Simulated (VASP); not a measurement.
# Be (Im-3m) in VASP: single point with r2SCAN

Aim: the single point of Be with r2SCAN.

Everything below comes from runs of VASP 6.6.1. Logs are shortened: lines on timing, memory, paths and dates and some standing lists are left out, and cuts for length are marked.

### 1 The cell of the first run

It takes space group Im-3m (No. 229, cubic). Conventional cell: a = 2.527 Å, b = 2.527 Å, c = 2.527 Å, α = 90.00°, β = 90.00°, γ = 90.00°. Within 2.9 Å of Be (site symmetry m-3m) lie 14 Be at 2.19 to 2.53 Å.

This isn't the form of Be at room conditions, which is hcp.

### 2 Single point, r2SCAN

The input, POSCAR:

```
Be
1.0
   -1.2634200000      1.2634200000      1.2634200000
    1.2634200000     -1.2634200000      1.2634200000
    1.2634200000      1.2634200000     -1.2634200000
Be
1
Direct
    0.0000000000      0.0000000000      0.0000000000
```

The input, INCAR.step1:

```
ALGO = Normal
EDIFF = 1E-5
ENCUT = 660
GGA = PE
GGA_COMPAT = False
ISMEAR = 0
LASPH = True
LCHARG = False
LREAL = False
LWAVE = True
NBANDS = 7
NELM = 120
PREC = Accurate
SIGMA = 0.0164
```

The input, INCAR.step2:

```
ALGO = Normal
EDIFF = 1E-6
ENCUT = 660
GGA_COMPAT = False
ISIF = 2
ISMEAR = 0
ISTART = 1
LASPH = True
LCHARG = True
LELF = True
LMIXTAU = True
LREAL = False
LVHAR = True
LWAVE = False
METAGGA = R2SCAN
NBANDS = 7
NELM = 120
PREC = Accurate
SIGMA = 0.0164
```

The input, KPOINTS:

```
k-points
0
Gamma
  14 14 14
```

Potentials or basis: VASP PAW PBE potentials, release 64 (Be).

On the command line:

```bash
$ cat potpaw_PBE.64/Be/POTCAR > POTCAR
$ cp INCAR.step1 INCAR
$ mpirun -np 1 vasp_std > vasp.out
$ cp INCAR.step2 INCAR
$ mpirun -np 1 vasp_std > vasp.out
```

OUTCAR:

```text
EDIFF = 1E-6
   ENCUT = 660
   ISIF = 2
   ISMEAR = 0
   ISTART = 1
   LASPH = True
   LREAL = False
   METAGGA = R2SCAN
   NELM = 120
   PREC = Accurate

 ion  position               nearest neighbor table
   1  0.000  0.000  0.000-

  LATTYP: Found a body centered cubic cell.
 ALAT       =     2.5268400000

  Lattice vectors:

 A1 = (  -1.2634200000,   1.2634200000,   1.2634200000)
 A2 = (   1.2634200000,  -1.2634200000,   1.2634200000)
 A3 = (   1.2634200000,   1.2634200000,  -1.2634200000)

Analysis of symmetry for initial positions (statically):
=====================================================================
 Subroutine PRICEL returns:
 Original cell was already a primitive cell.

 Routine SETGRP: Setting up the symmetry group for a
 body centered cubic supercell.

 Subroutine GETGRP returns: Found 48 space group operations
 (whereof 48 operations were pure point group operations)
 out of a pool of 48 trial point group operations.

The static configuration has the point symmetry O_h .

Analysis of symmetry for dynamics (positions and initial velocities):
=====================================================================
 Subroutine PRICEL returns:
 Original cell was already a primitive cell.

 Routine SETGRP: Setting up the symmetry group for a
 body centered cubic supercell.

 Subroutine GETGRP returns: Found 48 space group operations
 (whereof 48 operations were pure point group operations)
 out of a pool of 48 trial point group operations.

The dynamic configuration has the point symmetry O_h .

 Subroutine INISYM returns: Found 48 space group operations
 (whereof 48 operations are pure point group operations),
 and found     1 'primitive' translations

----------------------------------------------------------------------------------------

                                     Primitive cell

  volume of cell :       8.0668

  direct lattice vectors                    reciprocal lattice vectors
    -1.263420000  1.263420000  1.263420000     0.000000000  0.395751215  0.395751215
     1.263420000 -1.263420000  1.263420000     0.395751215  0.000000000  0.395751215
     1.263420000  1.263420000 -1.263420000     0.395751215  0.395751215  0.000000000

  length of vectors
     2.188307631  2.188307631  2.188307631     0.559676736  0.559676736  0.559676736

  position of ions in fractional coordinates (direct lattice)
     0.000000000  0.000000000  0.000000000

  ion indices of the primitive-cell ions
   primitive index   ion index
                 1           1

----------------------------------------------------------------------------------------

 KPOINTS: k-points

Automatic generation of k-mesh.
 Grid dimensions read from file:
 generate k-points for:   14   14   14

 Generating k-lattice:

  Cartesian coordinates                     Fractional coordinates (reciprocal lattice)
     0.000000000  0.028267944  0.028267944     0.071428571  0.000000000  0.000000000
     0.028267944  0.000000000  0.028267944     0.000000000  0.071428571  0.000000000
     0.028267944  0.028267944  0.000000000     0.000000000  0.000000000  0.071428571

  Length of vectors
     0.039976910  0.039976910  0.039976910

  Shift w.r.t. Gamma in fractional coordinates (k-lattice)
     0.000000000  0.000000000  0.000000000

 Subroutine IBZKPT returns following result:
 ===========================================

 Found    104 irreducible k-points:

 Following reciprocal coordinates:
            Coordinates               Weight
  0.000000  0.000000  0.000000      1.000000
  0.071429  0.000000  0.000000     12.000000
  0.142857  0.000000  0.000000     12.000000
  0.214286  0.000000  0.000000     12.000000
  0.285714  0.000000  0.000000     12.000000
  0.357143  0.000000  0.000000     12.000000
[... 16 lines left out ...]
  0.285714  0.285714  0.000000     24.000000
  0.357143  0.285714 -0.000000     24.000000
 [... further k-points ...]
   k-points           NKPTS =    104   k-points in BZ     NKDIM =    104   number of bands    NBANDS=      7
   number of dos      NEDOS =    301   number of ions     NIONS =      1
   total plane-waves  NPLWV =   5832
   dimension x,y,z NGX =    18 NGY =   18 NGZ =   18
   dimension x,y,z NGXF=    36 NGYF=   36 NGZF=   36
   ions per type =               1
   NGX,Y,Z   is equivalent  to a cutoff of  13.67, 13.67, 13.67 a.u.
   NGXF,Y,Z  is equivalent  to a cutoff of  27.35, 27.35, 27.35 a.u.
 SYSTEM =  unknown system
   PREC   = accura    normal or accurate (medium, high low for compatibility)
   ISTART =      1    job   : 0-new  1-cont  2-samecut
   ICHARG =      0    charge: 1-file 2-atom 10-const
   ISPIN  =      1    spin polarized calculation?
   LNONCOLLINEAR =      F non collinear calculations
   LSORBIT =      F    spin-orbit coupling
   LASPH  =      T    aspherical Exc in radial PAW
   ENCUT  =  660.0 eV  48.51 Ry    6.96 a.u.   4.58  4.58  4.58*2*pi/ulx,y,z
   NELM   =    120;   NELMIN=  2; NELMDL=  0     # of ELM steps
   EDIFF  = 0.1E-05   stopping-criterion for ELM
   LREAL  =      F    real-space projection
   EDIFFG = 0.1E-04   stopping-criterion for IOM
   NSW    =      0    number of steps for IOM
   IBRION =     -1    ionic relax: 0-MD 1-quasi-New 2-CG
   NFREE  =      0    steps in history (QN), initial steepest desc. (CG)
   ISIF   =      2    stress and relaxation
   ISYM   =      2    0-nonsym 1-usesym 2-fastsym
   POTIM  = 0.5000    time-step for ionic-motion
   TEBEG  =    0.0;   TEEND  =   0.0 temperature during run
   PSTRESS=    0.0 pullay stress
   NELECT =       2.0000    total number of electrons
   NUPDOWN=      -1.0000    fix difference up-down
   EMIN   =  10.00;   EMAX   =-10.00  energy-range for DOS
   EFERMI =   0.00;   METHOD = LEGACY
   ISMEAR =     0;   SIGMA  =   0.02  broadening in eV -4-tet -1-fermi 0-gaus
   EFERMI_NEDOS =   21; number of points for ismear=-14 and -15
   IALGO  =     38    algorithm
   IMIX   =      4    mixing-type and parameters
     AMIX     =   0.40;   BMIX     =  1.00
     AMIX_MAG =   1.60;   BMIX_MAG =  1.00
  volume/ion in A,a.u.               =       8.07        54.44
  Fermi-wavevector in a.u.,A,eV,Ry     =   1.028451  1.943491 14.391048  1.057712
  Thomas-Fermi vector in A             =   2.162448
   LORBIT       =      0    0 simple, 1 ext, 2 COOP (PROOUT), +10 PAW based schemes
   METAGGA = R2SCAN    functional components
   LHFCALC =     F    Hartree Fock is set to
   AEXX    =    0.0000 exact exchange contribution
   IVDW    =     0    specifies the selected vdW correction
   LEPSILON=     F    determine dielectric tensor
   LRPA    =     F    only Hartree local field effects (RPA)
 non-spin polarized calculation
 Gauss-broadening in eV      SIGMA  =   0.02
  energy-cutoff  :      660.00
  volume of cell :        8.07
 maximum number of plane-waves:       322
   NGX =  9   NGY =  9   NGZ =  9

 number of electron       2.0000000 magnetization

 Free energy of the ion-electron system (eV)
  ---------------------------------------------------
  ext. energy  EPLUGINS =         0.00000000
  ---------------------------------------------------
  free energy    TOTEN  =        -4.24478635 eV

  energy without entropy =       -4.24476828  energy(sigma->0) =       -4.24477732

 E-fermi :   7.8687     XC(G=0): -11.1879

 val. band max:        7.8486212128   @ k =   0.2857   0.2857   0.0714
 cond. band min:       8.0602135847   @ k =   0.3571   0.2143   0.0714
 fundamental gap:      0.2115923719
 Fermi energy:         7.8687025477

 k-point     1 :       0.0000    0.0000    0.0000
  band No.  band energies     occupation
      1      -5.1512      2.00000
      2      28.4803      0.00000
      3      28.4803      0.00000
      4      28.4803      0.00000
      5      39.5581      0.00000
      6      39.5581      0.00000
      7      39.5581      0.00000

 k-point     2 :       0.0714    0.0000    0.0000
  band No.  band energies     occupation
      1      -4.9594      2.00000
      2      27.4864      0.00000
      3      27.7192      0.00000
      4      28.2488      0.00000
      5      37.4209      0.00000
      6      37.6548      0.00000
      7      40.7844      0.00000

 k-point     3 :       0.1429    0.0000    0.0000
  band No.  band energies     occupation
      1      -4.3840      2.00000
      2      24.5532      0.00000
      3      26.0923      0.00000
      4      27.5943      0.00000
      5      35.0674      0.00000
      6      35.1555      0.00000
      7      39.9282      0.00000

 k-point     4 :       0.2143    0.0000    0.0000
  band No.  band energies     occupation
      1      -3.4263      2.00000
      2      20.5506      0.00000
      3      24.3835      0.00000
      4      26.6721      0.00000
      5      32.8480      0.00000
      6      34.3289      0.00000
      7      40.0870      0.00000

 k-point     5 :       0.2857    0.0000    0.0000
  band No.  band energies     occupation
      1      -2.0966      2.00000
      2      16.4359      0.00000
      3      22.9231      0.00000
      4      25.7141      0.00000
      5      31.0988      0.00000
      6      34.2589      0.00000
      7      41.0834      0.00000
[... 161 lines left out ...]
 k-point    22 :       0.3571    0.2143   -0.0000
  band No.  band energies     occupation
      1       3.6797      2.00000
      2       8.5818      0.00000
      3      15.3713      0.00000
      4      21.8834      0.00000
      5      35.8144      0.00000
      6      38.0365      0.00000
      7      42.9721      0.00000

 k-point    23 :       0.2857    0.2857    0.0000
  band No.  band energies     occupation
      1       3.8248      2.00000
      2       9.0532      0.00000
      3      14.2054      0.00000
      4      21.8201      0.00000
      5      37.0564      0.00000
      6      38.0140      0.00000
      7      42.4784      0.00000

 k-point    24 :       0.3571    0.2857   -0.0000
  band No.  band energies     occupation
      1       5.3731      2.00000
      2       7.4119      2.00000
      3      13.6832      0.00000
      4      21.6883      0.00000
      5      37.7211      0.00000
      6      39.1632      0.00000
      7      40.4381      0.00000

 [... further k-points ...]
[... 5 lines left out ...]
  --------------------------------------------------------------------------------------
  -------------------------------------------------------------------------------------
  Total       -0.1888370     -0.1888370     -0.1888370      0.0000000     -0.0000000      0.0000000
  in kB      -37.5054504    -37.5054504    -37.5054504      0.0000000     -0.0000000      0.0000000
  external PRESSURE =     -37.5054504 kB  Pullay stress =       0.0000000 kB

 VOLUME and BASIS-vectors are now :
 -----------------------------------------------------------------------------
  energy-cutoff  :      660.00
  volume of cell :        8.07
      direct lattice vectors                 reciprocal lattice vectors
    -1.263420000  1.263420000  1.263420000     0.000000000  0.395751215  0.395751215
     1.263420000 -1.263420000  1.263420000     0.395751215  0.000000000  0.395751215
     1.263420000  1.263420000 -1.263420000     0.395751215  0.395751215  0.000000000

 POSITION                                       TOTAL-FORCE (eV/Angst)
 -----------------------------------------------------------------------------------
      0.00000      0.00000      0.00000         0.000000      0.000000      0.000000
 -----------------------------------------------------------------------------------
    total drift:                                0.000000      0.000000      0.000000

  FREE ENERGIE OF THE ION-ELECTRON SYSTEM (eV)
  ---------------------------------------------------
  free  energy   TOTEN  =        -4.2447863533 eV

  energy  without entropy=       -4.2447682839  energy(sigma->0) =       -4.24477732
```

Wall time 16 s (1 thread of AMD EPYC 7R13 (Zen 3), shared host); peak memory 0.09 GiB.

What came out:

- Free energy: -4.2448 eV
- Pressure: -3.8 GPa
- Band gap on the k mesh: zero (bands 1 and 2 overlap by 5.56 eV)

Levels at points of the mesh, in eV from the Fermi level:
```csv
k point,band 1,band 2,band 3,band 4,band 5,band 6
"(0.00, 0.00, 0.00)",-13.02,20.61,20.61,20.61,31.69,31.69
"(0.50, 0.00, 0.00)",-5.46,0.20,13.07,16.35,20.97,27.18
"(0.50, 0.50, 0.50)",4.28,4.28,4.28,9.94,9.94,19.15
```

Caveat: the cell stands under tension; the PAW data sets were made with another functional, which shifts forces and pressure a little.

The gap in the log of VASP goes by the Fermi energy; the results here count the filled bands.